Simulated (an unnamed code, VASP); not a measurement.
## Two plane-wave programs on Li2O

```
Li O
1.0
     0.00000    2.31319    2.31319
     2.31319    0.00000    2.31319
     2.31319    2.31319    0.00000
Li O
2 1
Direct
  0.75000 0.75000 0.75000
  0.25000 0.25000 0.25000
  0.50000 0.50000 0.50000
```

Alike in both runs: task single point; functional PBE; k mesh 8 × 8 × 8; occupations gaussian, width 0.02 eV; no spin polarisation.

|  | VASP | unnamed code |
| --- | --- | --- |
| version | VASP 6.6.1 | unnamed code |
| potentials or method | VASP PAW PBE potentials, release 64 (Li_sv, O), cutoff 750 eV | scalar-relativistic, plane waves, PAW |
| valence electrons in the cell | 12 | 12 |

```csv
,VASP,unnamed code,unnamed code less VASP
gap on the k mesh at the Fermi level (eV),4.97,4.98,+0.013
least direct gap on the mesh (eV),5.23,5.23,0.000
```

With one functional, cell and mesh, what is left measures potentials, basis and numerics.

How long it took:

- unnamed code: 0.8 s of wall time on 1 thread of an Arm Neoverse V2, started by `dft run input.yaml --threads 1 --pin off --max-ram 2048MiB --backend cpu --events-out ev --progress --plain --runs-dir out`.

Each time is that of a single run on a host shared with other jobs, which can slow it. A run may also have computed things that aren't shown. The unnamed code was a development build.
